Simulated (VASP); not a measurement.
## NaCmO2: single point with PBE+U

The system is NaCmO2.

```
Na Cm O
1.0
     1.78280    1.02930    5.65892
    -1.78280    1.02930    5.65892
     0.00000   -2.05860    5.65892
Na Cm O
1 1 2
Direct
  0.50000 0.50000 0.50000
  0.00000 0.00000 0.00000
  0.26077 0.26077 0.26077
  0.73923 0.73923 0.73923
```

```yaml
Program: VASP 6.6.1
Task: single point
Functional: PBE
Potentials_or_basis: VASP PAW PBE potentials, release 64 (Na_pv, Cm, O)
Cutoff: 520 eV
k_mesh: 8 × 8 × 8
Occupations: gaussian, width 0.05 eV
Spin: collinear spin
Starting_moments: "[0.0, 7.09, 0.0, 0.0] μB"
Hubbard_terms: Cm f U = 4.0 eV
```

| Item | Value |
| --- | --- |
| Pressure | -0.4 GPa |
| Largest force | 0.019 eV/Å |
| Band gap on the k mesh | 2.09 eV |
| Net moment | 7.00 μB per cell |
| Site moments | Na +0.00; Cm +6.86; O -0.03 μB |
| Valence electrons inside the program's atomic spheres | Na 6.03; Cm 16.30; O 4.98 |

Forces on the atoms (eV/Å):
```
Na   0.000  0.000  0.000
Cm   0.000  0.000  0.000
O    0.000  0.000  0.019
O    0.000  0.000 -0.019
```

Stress tensor (GPa, compression positive):
```
-0.50  0.00  0.00
 0.00 -0.50  0.00
 0.00  0.00 -0.24
```

Levels at points of the mesh, in eV from the valence-band top:
Spin up:
| k point | band 18 | band 19 | band 20 | band 21 | band 22 | band 23 | band 24 | band 25 | band 26 | band 27 |
| --- | --- | --- | --- | --- | --- | --- | --- | --- | --- | --- |
| (0.00, 0.00, 0.00) | -2.54 | -2.30 | -0.09 | 0.00 | 0.00 | 2.09 | 4.99 | 4.99 | 5.61 | 7.30 |
| (0.50, 0.00, 0.00) | -2.48 | -2.47 | -1.47 | -0.66 | -0.43 | 3.39 | 5.51 | 7.44 | 7.47 | 7.71 |
| (0.50, 0.50, 0.00) | -2.47 | -2.03 | -1.71 | -0.48 | -0.41 | 3.02 | 5.63 | 6.95 | 7.58 | 7.71 |
| (0.50, 0.50, 0.50) | -2.54 | -2.30 | -0.80 | -0.06 | -0.06 | 3.65 | 4.95 | 5.06 | 5.06 | 5.45 |
Spin down:
```tsv
k point	band 13	band 14	band 15	band 16	band 17	band 18
(0.00, 0.00, 0.00)	-1.47	-1.33	-1.33	2.51	4.59	5.26
(0.50, 0.00, 0.00)	-1.87	-1.23	-1.22	4.29	4.83	4.95
(0.50, 0.50, 0.00)	-1.63	-1.46	-1.29	3.93	4.81	4.94
(0.50, 0.50, 0.50)	-2.47	-1.39	-1.39	4.34	4.50	5.04
```

Eigenvalues of the final occupation matrices:
```
    site  spin  trace                         eigenvalues
site 2 f     1   6.99  0.99 1.00 1.00 1.00 1.00 1.00 1.01
site 2 f     2   0.14  0.00 0.01 0.01 0.01 0.03 0.03 0.05
```

Run time: 5.5 min on 1 thread of Intel(R) Xeon(R) 6975P-C (Granite Rapids), on a shared host, peak memory 0.57 GiB.

Caveat: the magnetic or orbital state may not be the lowest; spin-orbit coupling is left out, which moves the levels of the heavy elements. A k mesh can miss the band edges.
